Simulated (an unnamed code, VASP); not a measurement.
**CdSe in VASP and in the unnamed code**

```xyz
4
Lattice="4.3398 0.0000 0.0000 -2.1699 3.7584 0.0000 0.0000 0.0000 7.0784" Properties=species:S:1:pos:R:3 pbc="T T T"
Cd    0.0000    2.5056    0.0004
Cd    2.1699    1.2528    3.5396
Se    0.0000    2.5056    2.6611
Se    2.1699    1.2528    6.2003
```

Alike in both runs: functional r2SCAN; k mesh 9 × 9 × 6; occupations gaussian, width 0.02 eV; no spin polarisation.

The unnamed code relaxed the structure, and its values are those at the end. VASP's run is a single point on that final structure, the one shown.

|  | VASP | unnamed code |
| --- | --- | --- |
| version | VASP 6.6.1 | unnamed code |
| potentials or method | VASP PAW PBE potentials, release 64 (Cd, Se) | scalar-relativistic, plane waves, PAW |
| plane-wave cutoff (eV) | 520 | 600 |
| valence electrons in the cell | 36 | 72 |

|  | VASP | unnamed code | unnamed code less VASP |
| --- | --- | --- | --- |
| gap on the k mesh at the Fermi level (eV) | 1.09 | 1.10 | +0.004 |
| least direct gap on the mesh (eV) | 1.09 | 1.10 | +0.004 |
| pressure (GPa) | 0.2 | 0.0 | -0.25 |

VASP's potentials were made for PBE, not for r2SCAN. VASP's potentials hold 36 valence electrons a cell and the unnamed code's 72, so a difference there can come from the potentials and not from the codes.

Run times:

- unnamed code: 29 s of wall time on 4 threads of an Intel Xeon 6975P-C (Granite Rapids), started by `dft run input.yaml --threads 4 --pin off --max-ram 10240MiB --backend cpu --events-out ev --progress --plain --runs-dir out`.

Each time is that of a single run on a shared host, so it is rough. The unnamed code's time covers its whole relaxation, of 5 steps. The unnamed code was a development build.
